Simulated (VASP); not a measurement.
# Mn3PdN (Pm-3m) in VASP: notebook, part 2 of 2

VASP 6.6.1.

### 3 Single point, LDA+U, collinear spin, ferromagnetic start

Contents of INCAR:

```
  PREC = Accurate
  ENCUT = 600
  EDIFF = 1E-6
  ISMEAR = -1
  SIGMA = 0.15
  LREAL = False
  LASPH = True
  NELM = 200
  ALGO = Normal
  ISIF = 2
  LWAVE = False
  LCHARG = False
  ISPIN = 2
  MAGMOM = 5.2 5.2 5.2 0 0
  LORBIT = 11
  LMAXMIX = 4
  LDAU = True
  LDAUTYPE = 2
  LDAUL = 2 -1 -1
  LDAUU = 3 0 0
  LDAUJ = 0 0 0
  LDAUPRINT = 1
  NBANDS = 39
  GGA_COMPAT = False
```

Contents of KPOINTS:

```
regular mesh
0
Gamma
  5 5 5
```

Contents of POSCAR:

```
Mn3PdN
1.0
    3.9790000000      0.0000000000      0.0000000000
    0.0000000000      3.9790000000      0.0000000000
    0.0000000000      0.0000000000      3.9790000000
Mn Pd N
3 1 1
Direct
    0.0000000000      0.5000000000      0.5000000000
    0.5000000000      0.0000000000      0.5000000000
    0.5000000000      0.5000000000      0.0000000000
    0.0000000000      0.0000000000      0.0000000000
    0.5000000000      0.5000000000      0.5000000000
```

Potentials or basis: VASP PAW LDA potentials, release 64 (Mn_pv, Pd, N).

On the command line:

```sh
$ cat potpaw_LDA.64/Mn_pv/POTCAR potpaw_LDA.64/Pd/POTCAR potpaw_LDA.64/N/POTCAR > POTCAR
$ mpirun -np 1 vasp_std > vasp.out
```

OUTCAR:

```text
PREC = Accurate
   ENCUT = 600
   EDIFF = 1E-6
   ISMEAR = -1
   LREAL = False
   LASPH = True
   NELM = 200
   ISIF = 2
   ISPIN = 2
   LORBIT = 11

 ion  position               nearest neighbor table
   1  0.000  0.500  0.500-   5 1.99   5 1.99   4 2.81   2 2.81   3 2.81   4 2.81   2 2.81   4 2.81
                             4 2.81   2 2.81   3 2.81   3 2.81   3 2.81   2 2.81
   2  0.500  0.000  0.500-   5 1.99   5 1.99   4 2.81   1 2.81   3 2.81   4 2.81   1 2.81   3 2.81
                             3 2.81   3 2.81   1 2.81   4 2.81   4 2.81   1 2.81
   3  0.500  0.500  0.000-   5 1.99   5 1.99   4 2.81   1 2.81   1 2.81   2 2.81   2 2.81   2 2.81
                             4 2.81   2 2.81   1 2.81   4 2.81   1 2.81   4 2.81
   4  0.000  0.000  0.000-   1 2.81   2 2.81   3 2.81   1 2.81   2 2.81   1 2.81   3 2.81   1 2.81
                             2 2.81   3 2.81   2 2.81   3 2.81
   5  0.500  0.500  0.500-   1 1.99   2 1.99   3 1.99   3 1.99   2 1.99   1 1.99

  LATTYP: Found a simple cubic cell.
 ALAT       =     3.9790000000

  Lattice vectors:

 A1 = (   3.9790000000,   0.0000000000,   0.0000000000)
 A2 = (   0.0000000000,   3.9790000000,   0.0000000000)
[... 1141 lines left out ...]
  -------------------------------------------------------------------------------------
  Total       -1.0390823     -1.0390823     -1.0390823     -0.0000000     -0.0000000     -0.0000000
  in kB      -26.4264420    -26.4264420    -26.4264420     -0.0000000     -0.0000000     -0.0000000
  external PRESSURE =     -26.4264420 kB  Pullay stress =       0.0000000 kB

 VOLUME and BASIS-vectors are now :
 -----------------------------------------------------------------------------
  energy-cutoff  :      600.00
  volume of cell :       63.00
      direct lattice vectors                 reciprocal lattice vectors
     3.979000000  0.000000000  0.000000000     0.251319427  0.000000000  0.000000000
     0.000000000  3.979000000  0.000000000     0.000000000  0.251319427  0.000000000
     0.000000000  0.000000000  3.979000000     0.000000000  0.000000000  0.251319427

 POSITION                                       TOTAL-FORCE (eV/Angst)
 -----------------------------------------------------------------------------------
      0.00000      1.98950      1.98950         0.000000      0.000000      0.000000
      1.98950      0.00000      1.98950         0.000000      0.000000      0.000000
      1.98950      1.98950      0.00000         0.000000      0.000000      0.000000
      0.00000      0.00000      0.00000         0.000000      0.000000      0.000000
      1.98950      1.98950      1.98950         0.000000      0.000000      0.000000
 -----------------------------------------------------------------------------------
    total drift:                                0.000000     -0.000000     -0.000000

  FREE ENERGIE OF THE ION-ELECTRON SYSTEM (eV)
  ---------------------------------------------------
  free  energy   TOTEN  =       -40.3103303685 eV

  energy  without entropy=      -40.1029297803  energy(sigma->0) =      -40.20663007

 total charge

# of ion       s       p       d       tot
------------------------------------------
    1        0.313   6.303   5.013  11.629
    2        0.313   6.303   5.013  11.629
    3        0.313   6.303   5.013  11.629
    4        0.508   0.491   8.520   9.519
    5        1.222   2.509   0.000   3.731
--------------------------------------------------
tot          2.668  21.909  23.559  48.136

 magnetization (x)

# of ion       s       p       d       tot
------------------------------------------
    1        0.014   0.011   3.751   3.775
    2        0.014   0.011   3.751   3.775
    3        0.014   0.011   3.751   3.775
    4       -0.093  -0.081   0.361   0.187
    5       -0.019  -0.093   0.000  -0.112
--------------------------------------------------
tot         -0.071  -0.142  11.614  11.401
```

OSZICAR:

```text
N       E                     dE             d eps       ncg     rms          rms(c)
DAV:   1     0.693668989108E+03    0.69367E+03   -0.32039E+04  1560   0.190E+03
DAV:   2     0.111743045672E+02   -0.68249E+03   -0.64212E+03  1560   0.533E+02
DAV:   3    -0.423450418943E+02   -0.53519E+02   -0.51442E+02  1736   0.156E+02
DAV:   4    -0.437305938341E+02   -0.13856E+01   -0.13814E+01  1679   0.253E+01
DAV:   5    -0.437492296065E+02   -0.18636E-01   -0.18635E-01  1757   0.312E+00    0.303E+01
DAV:   6    -0.404764703273E+02    0.32728E+01   -0.29458E+01  1884   0.568E+01    0.195E+01
DAV:   7    -0.405100799603E+02   -0.33610E-01   -0.69737E+00  1664   0.313E+01    0.109E+01
DAV:   8    -0.403423084536E+02    0.16777E+00   -0.93454E-01  1774   0.930E+00    0.665E+00
DAV:   9    -0.403065266855E+02    0.35782E-01   -0.17387E-01  1610   0.335E+00    0.153E+00
DAV:  10    -0.403090699424E+02   -0.25433E-02   -0.67528E-02  1693   0.258E+00    0.526E-01
DAV:  11    -0.403102581068E+02   -0.11882E-02   -0.51212E-03  1659   0.558E-01    0.153E-01
DAV:  12    -0.403102994526E+02   -0.41346E-04   -0.39730E-04  1746   0.127E-01    0.819E-02
DAV:  13    -0.403103181638E+02   -0.18711E-04   -0.38110E-05  1735   0.605E-02    0.449E-02
DAV:  14    -0.403103301782E+02   -0.12014E-04   -0.11655E-05  1505   0.213E-02    0.169E-02
DAV:  15    -0.403103303685E+02   -0.19037E-06   -0.28756E-06  1313   0.171E-02
   1 F= -.40310330E+02 E0= -.40206630E+02  d E =-.207401E+00  mag=    11.6745
```

stdout:

```text
POSCAR found type information on POSCAR MnPdN
 POSCAR found :  3 types and       5 ions
 scaLAPACK will be used
 LDA part: xc-table for (Slater(with rela. corr.)+CA(PZ))
 , standard interpolation
 POSCAR, INCAR and KPOINTS ok, starting setup
 FFT: planning ... GRIDC
 FFT: planning ... GRID_SOFT
 FFT: planning ... GRID
 WAVECAR not read
 entering main loop
```

It took 45 s on 1 thread of Intel Xeon 8481C, shared host; peak memory 0.19 GiB.

What came out:

- Free energy: -40.3103 eV
- Pressure: -2.6 GPa
- Net moment: 11.67 μB per cell
- Site moments: Mn +3.77; Pd +0.19; N -0.11 μB
- Valence electrons inside the program's atomic spheres: Mn 11.63; Pd 9.52; N 3.73

Eigenvalues of the final occupation matrices:
| site | spin | trace | eigenvalues |
| --- | --- | --- | --- |
| site 1 d | 1 | 4.40 | 0.75 0.89 0.92 0.92 0.92 |
| site 1 d | 2 | 0.64 | 0.04 0.09 0.09 0.17 0.24 |
| site 2 d | 1 | 4.40 | 0.75 0.89 0.92 0.92 0.92 |
| site 2 d | 2 | 0.64 | 0.04 0.09 0.09 0.17 0.24 |
| site 3 d | 1 | 4.40 | 0.75 0.89 0.92 0.92 0.92 |
| site 3 d | 2 | 0.64 | 0.04 0.09 0.09 0.17 0.24 |

Caveat: the run started ferromagnetic, and an antiferromagnetic order may lie lower in energy. The state reached can hang on the start; a lower one may exist.

### 4 Single point, LDA+U, collinear spin, ferromagnetic start

Contents of INCAR:

```
SYSTEM = Mn3PdN
PREC = Accurate ; ENCUT = 600
EDIFF = 1E-6 ; ISMEAR = -1
SIGMA = 0.15 ; LREAL = .FALSE.
LASPH = .TRUE. ; NELM = 200
ALGO = Normal ; ISIF = 2
LWAVE = .FALSE. ; LCHARG = .FALSE.
ISPIN = 2 ; MAGMOM = 5.2 5.2 5.2 0 0
LORBIT = 11 ; LMAXMIX = 4
LDAU = .TRUE. ; LDAUTYPE = 2
LDAUL = 2 -1 -1 ; LDAUU = 5 0 0
LDAUJ = 0 0 0 ; LDAUPRINT = 1
NBANDS = 39 ; GGA_COMPAT = .FALSE.
```

Contents of KPOINTS:

```
Automatic mesh
0
G
  5 5 5
  0 0 0
```

POSCAR is that of step 3.

On the command line:

```sh
$ cat potpaw_LDA.64/Mn_pv/POTCAR potpaw_LDA.64/Pd/POTCAR potpaw_LDA.64/N/POTCAR > POTCAR
$ mpirun -np 1 vasp_std > vasp.out
```

It took 50 s on 1 thread of Intel Xeon 8481C, shared host; peak memory 0.19 GiB.

Results (log left out):

| Quantity | Value |
| --- | --- |
| Free energy | -37.4754 eV |
| Pressure | 4.8 GPa |
| Net moment | 12.20 μB per cell |
| Site moments | Mn +4.02; Pd +0.10; N -0.16 μB |
| Valence electrons inside the program's atomic spheres | Mn 11.62; Pd 9.57; N 3.75 |

Levels at points of the mesh, in eV from the Fermi level:
Spin up:
```
           k point  band 30  band 31  band 32  band 33  band 34  band 35  band 36  band 37
(0.00, 0.00, 0.00)    -2.31    -1.85    -1.85    -1.85     0.06     3.83     3.83     3.83
```
Spin down:
```
           k point  band 17  band 18  band 19  band 20  band 21  band 22  band 23  band 24
(0.00, 0.00, 0.00)    -3.39    -3.39    -3.39     0.67     0.67     0.67     1.70     1.70
```

Eigenvalues of the final occupation matrices:
```csv
site,spin,trace,eigenvalues
site 1 d,1,4.51,0.80 0.91 0.93 0.94 0.94
site 1 d,2,0.51,0.04 0.06 0.06 0.13 0.22
site 2 d,1,4.51,0.80 0.91 0.93 0.94 0.94
site 2 d,2,0.51,0.04 0.06 0.06 0.13 0.22
site 3 d,1,4.51,0.80 0.91 0.93 0.94 0.94
site 3 d,2,0.51,0.04 0.06 0.06 0.13 0.22
```

Caveat: the cell stands under pressure; the run started ferromagnetic, and an antiferromagnetic order may lie lower in energy. The state reached can hang on the start; a lower one may exist.

### 5 Single point, LDA+U, collinear spin, ferromagnetic start

Contents of INCAR:

```
  PREC = Accurate
  ENCUT = 600
  EDIFF = 1E-6
  ISMEAR = -1
  SIGMA = 0.15
  LREAL = F
  LASPH = T
  NELM = 200
  ALGO = Normal
  ISIF = 2
  LWAVE = F
  LCHARG = F
  ISPIN = 2
  MAGMOM = 5.2 5.2 5.2 0 0
  LORBIT = 11
  LMAXMIX = 4
  LDAU = T
  LDAUTYPE = 2
  LDAUL = 2 -1 -1
  LDAUU = 7 0 0
  LDAUJ = 0 0 0
  LDAUPRINT = 1
  GGA = CA
  NBANDS = 39
  GGA_COMPAT = F
```

Contents of KPOINTS:

```
regular mesh
0
Gamma
  5 5 5
```

POSCAR is that of step 4.

Potentials or basis: VASP PAW LDA potentials, release 64 (Mn_pv, Pd, N).

On the command line:

```sh
$ cat potpaw_LDA.64/Mn_pv/POTCAR potpaw_LDA.64/Pd/POTCAR potpaw_LDA.64/N/POTCAR > POTCAR
$ mpirun -np 1 vasp_std > vasp.out
```

OUTCAR:

```text
PREC = Accurate
   ENCUT = 600
   EDIFF = 1E-6
   ISMEAR = -1
   LREAL = F
   LASPH = T
   NELM = 200
   ISIF = 2
   ISPIN = 2
   LORBIT = 11
   GGA = CA

 ion  position               nearest neighbor table
   1  0.000  0.500  0.500-   5 1.99   5 1.99   4 2.81   2 2.81   3 2.81   4 2.81   2 2.81   4 2.81
                             4 2.81   2 2.81   3 2.81   3 2.81   3 2.81   2 2.81
   2  0.500  0.000  0.500-   5 1.99   5 1.99   4 2.81   1 2.81   3 2.81   4 2.81   1 2.81   3 2.81
                             3 2.81   3 2.81   1 2.81   4 2.81   4 2.81   1 2.81
   3  0.500  0.500  0.000-   5 1.99   5 1.99   4 2.81   1 2.81   1 2.81   2 2.81   2 2.81   2 2.81
                             4 2.81   2 2.81   1 2.81   4 2.81   1 2.81   4 2.81
   4  0.000  0.000  0.000-   1 2.81   2 2.81   3 2.81   1 2.81   2 2.81   1 2.81   3 2.81   1 2.81
                             2 2.81   3 2.81   2 2.81   3 2.81
   5  0.500  0.500  0.500-   1 1.99   2 1.99   3 1.99   3 1.99   2 1.99   1 1.99

  LATTYP: Found a simple cubic cell.
 ALAT       =     3.9790000000

  Lattice vectors:

 A1 = (   3.9790000000,   0.0000000000,   0.0000000000)
 A2 = (   0.0000000000,   3.9790000000,   0.0000000000)
 A3 = (   0.0000000000,   0.0000000000,   3.9790000000)

Analysis of symmetry for initial positions (statically):
=====================================================================
 Subroutine PRICEL returns:
 Original cell was already a primitive cell.

 Routine SETGRP: Setting up the symmetry group for a
 simple cubic supercell.

 Subroutine GETGRP returns: Found 48 space group operations
 (whereof 48 operations were pure point group operations)
 out of a pool of 48 trial point group operations.

The static configuration has the point symmetry O_h .

Analysis of symmetry for dynamics (positions and initial velocities):
=====================================================================
 Subroutine PRICEL returns:
 Original cell was already a primitive cell.

 Routine SETGRP: Setting up the symmetry group for a
 simple cubic supercell.

 Subroutine GETGRP returns: Found 48 space group operations
 (whereof 48 operations were pure point group operations)
 out of a pool of 48 trial point group operations.

The dynamic configuration has the point symmetry O_h .

Analysis of structural, dynamic, and magnetic symmetry:
=====================================================================
 Subroutine PRICEL returns:
 Original cell was already a primitive cell.

 Routine SETGRP: Setting up the symmetry group for a
 simple cubic supercell.

 Subroutine GETGRP returns: Found 48 space group operations
 (whereof 48 operations were pure point group operations)
 out of a pool of 48 trial point group operations.

The overall configuration has the point symmetry O_h .

 Subroutine INISYM returns: Found 48 space group operations
 (whereof 48 operations are pure point group operations),
 and found     1 'primitive' translations

[... 122 lines left out ...]
  volume of cell :       63.00
 maximum number of plane-waves:      2121
 NGX is ok and might be reduce to    32

atom =   1  type =  1  l = 2

 onsite density matrix

spin component  1
[... 83 lines left out ...]
  o =  0.0299  v =  0.0000  0.0000  0.0000  0.0000  0.0000 -0.0000 -0.0000  0.0000  0.0000 -1.0000      0.0000  0.0000  0.0000  0.0000  0.0000  0.0000  0.0000  0.0000  0.0000  0.0000
  o =  0.0414  v =  0.0000  0.0000  0.0000  0.0000  0.0000  0.0000  0.0210  0.0000  0.9998  0.0000      0.0000  0.0000  0.0000  0.0000  0.0000  0.0000  0.0000  0.0000  0.0000  0.0000
  o =  0.0414  v =  0.0000  0.0000  0.0000  0.0000  0.0000 -0.0000 -0.9998 -0.0000  0.0210  0.0000      0.0000  0.0000  0.0000  0.0000  0.0000  0.0000  0.0000  0.0000  0.0000  0.0000
  o =  0.0757  v =  0.0000  0.0000  0.0000  0.0000  0.0000 -1.0000  0.0000  0.0000  0.0000  0.0000      0.0000  0.0000  0.0000  0.0000  0.0000  0.0000  0.0000  0.0000  0.0000  0.0000
  o =  0.1911  v =  0.0000  0.0000  0.0000  0.0000  0.0000  0.0000  0.0000  1.0000 -0.0000  0.0000      0.0000  0.0000  0.0000  0.0000  0.0000  0.0000  0.0000  0.0000  0.0000  0.0000
  o =  0.8587  v =  0.0000  0.0000  1.0000 -0.0000  0.0000  0.0000  0.0000  0.0000  0.0000  0.0000      0.0000  0.0000  0.0000  0.0000  0.0000  0.0000  0.0000  0.0000  0.0000  0.0000
  o =  0.9292  v =  1.0000  0.0000  0.0000  0.0000  0.0000  0.0000  0.0000  0.0000  0.0000  0.0000      0.0000  0.0000  0.0000  0.0000  0.0000  0.0000  0.0000  0.0000  0.0000  0.0000
  o =  0.9356  v =  0.0000 -0.0000 -0.0000  0.0000  1.0000  0.0000  0.0000  0.0000  0.0000  0.0000      0.0000  0.0000  0.0000  0.0000  0.0000  0.0000  0.0000  0.0000  0.0000  0.0000
  o =  0.9476  v =  0.0000  0.0746 -0.0000 -0.9972  0.0000  0.0000  0.0000  0.0000  0.0000  0.0000      0.0000  0.0000  0.0000  0.0000  0.0000  0.0000  0.0000  0.0000  0.0000  0.0000
  o =  0.9476  v =  0.0000 -0.9972  0.0000 -0.0746 -0.0000  0.0000  0.0000  0.0000  0.0000  0.0000      0.0000  0.0000  0.0000  0.0000  0.0000  0.0000  0.0000  0.0000  0.0000  0.0000

 number of electron      54.0000011 magnetization      12.9145537

 Free energy of the ion-electron system (eV)
  ---------------------------------------------------
  ext. energy  EPLUGINS =         0.00000000
  ---------------------------------------------------
  free energy    TOTEN  =       -35.16487385 eV

  energy without entropy =      -35.01906100  energy(sigma->0) =      -35.09196743

 E-fermi :   9.3662     XC(G=0): -12.8813

 val. band max:        9.1856187608   @ k =   0.2000   0.2000   0.2000
 cond. band min:       9.3925947816   @ k =   0.4000   0.2000   0.0000
 fundamental gap:      0.2069760208
 Fermi energy:         9.3661520987

 spin component 1

 k-point     1 :       0.0000    0.0000    0.0000
  band No.  band energies     occupation
      1     -41.1755      1.00000
      2     -41.1755      1.00000
      3     -41.1755      1.00000
      4     -41.0847      1.00000
      5     -41.0847      1.00000
      6     -41.0847      1.00000
[... 409 lines left out ...]
     38      15.4799      0.00000
     39      16.6187      0.00000
 Fermi energy:         9.3661520987

 spin component 2

 k-point     1 :       0.0000    0.0000    0.0000
  band No.  band energies     occupation
      1     -37.0594      1.00000
      2     -37.0594      1.00000
      3     -37.0594      1.00000
      4     -36.8608      1.00000
      5     -36.8608      1.00000
      6     -36.8608      1.00000
[... 409 lines left out ...]
     38      17.1146      0.00000
     39      18.8307      0.00000

------------------------ aborting loop because EDIFF is reached ----------------------------------------

  FORCE on cell =-STRESS in cart. coord.  units (eV):
  Direction    XX          YY          ZZ          XY          YZ          ZX
  --------------------------------------------------------------------------------------
  -------------------------------------------------------------------------------------
  Total        5.6484541      5.6484541      5.6484541      0.0000000     -0.0000000      0.0000000
  in kB      143.6542129    143.6542129    143.6542129      0.0000000     -0.0000000      0.0000000
  external PRESSURE =     143.6542129 kB  Pullay stress =       0.0000000 kB

 VOLUME and BASIS-vectors are now :
 -----------------------------------------------------------------------------
  energy-cutoff  :      600.00
  volume of cell :       63.00
      direct lattice vectors                 reciprocal lattice vectors
     3.979000000  0.000000000  0.000000000     0.251319427  0.000000000  0.000000000
     0.000000000  3.979000000  0.000000000     0.000000000  0.251319427  0.000000000
     0.000000000  0.000000000  3.979000000     0.000000000  0.000000000  0.251319427

 POSITION                                       TOTAL-FORCE (eV/Angst)
 -----------------------------------------------------------------------------------
      0.00000      1.98950      1.98950         0.000000      0.000000      0.000000
      1.98950      0.00000      1.98950         0.000000      0.000000      0.000000
      1.98950      1.98950      0.00000         0.000000      0.000000      0.000000
      0.00000      0.00000      0.00000         0.000000      0.000000      0.000000
      1.98950      1.98950      1.98950         0.000000      0.000000      0.000000
 -----------------------------------------------------------------------------------
    total drift:                                0.000000     -0.000000     -0.000000

  FREE ENERGIE OF THE ION-ELECTRON SYSTEM (eV)
  ---------------------------------------------------
  free  energy   TOTEN  =       -35.1648738496 eV

  energy  without entropy=      -35.0190610042  energy(sigma->0) =      -35.09196743

 total charge

# of ion       s       p       d       tot
------------------------------------------
    1        0.326   6.320   4.974  11.620
    2        0.326   6.320   4.974  11.620
    3        0.326   6.320   4.974  11.620
    4        0.551   0.459   8.608   9.618
    5        1.238   2.536   0.000   3.774
--------------------------------------------------
tot          2.766  21.956  23.529  48.252

 magnetization (x)

# of ion       s       p       d       tot
------------------------------------------
    1        0.017   0.016   4.229   4.263
    2        0.017   0.016   4.229   4.263
    3        0.017   0.016   4.229   4.263
    4       -0.089  -0.089   0.262   0.083
    5       -0.014  -0.186   0.000  -0.200
--------------------------------------------------
tot         -0.052  -0.226  12.949  12.672
```

It took 53 s on 1 thread of Intel Xeon 8481C, shared host; peak memory 0.19 GiB.

Results:

| Property | Result |
| --- | --- |
| Free energy | -35.1649 eV |
| Pressure | 14.4 GPa |
| Net moment | 12.91 μB per cell |
| Site moments | Mn +4.26; Pd +0.08; N -0.20 μB |
| Valence electrons inside the program's atomic spheres | Mn 11.62; Pd 9.62; N 3.77 |

Eigenvalues of the final occupation matrices:
| site | spin | trace | eigenvalues |
| --- | --- | --- | --- |
| site 1 d | 1 | 4.62 | 0.86 0.93 0.94 0.95 0.95 |
| site 1 d | 2 | 0.38 | 0.03 0.04 0.04 0.08 0.19 |
| site 2 d | 1 | 4.62 | 0.86 0.93 0.94 0.95 0.95 |
| site 2 d | 2 | 0.38 | 0.03 0.04 0.04 0.08 0.19 |
| site 3 d | 1 | 4.62 | 0.86 0.93 0.94 0.95 0.95 |
| site 3 d | 2 | 0.38 | 0.03 0.04 0.04 0.08 0.19 |

Caveat: the cell stands under pressure; the run started ferromagnetic, and an antiferromagnetic order may lie lower in energy. The state reached can hang on the start; a lower one may exist.

### 6 The runs side by side

```csv
U,gap on the mesh (eV),pressure (GPa),moment (μB)
Mn d U = 1.0 eV,none,-13.4,10.44
Mn d U = 3.0 eV,none,-2.6,11.67
Mn d U = 5.0 eV,none,4.8,12.20
Mn d U = 7.0 eV,none,14.4,12.91
```

Alike in all rows: task single point; level LDA+U; potentials or basis VASP PAW LDA potentials, release 64 (Mn_pv, Pd, N); spin collinear, ferromagnetic start; cell as given; k mesh 5 × 5 × 5; cutoff (eV) 600; smearing fermi-dirac 0.15 eV.

Caveats: the run started ferromagnetic, and an antiferromagnetic order may lie lower in energy; the cell stands under pressure (at least some runs); the cell stands under tension (at least some runs).

Absolute energies hang on the potentials; compare differences alone.

The gap in the log of VASP goes by the Fermi energy; the results here count the filled bands.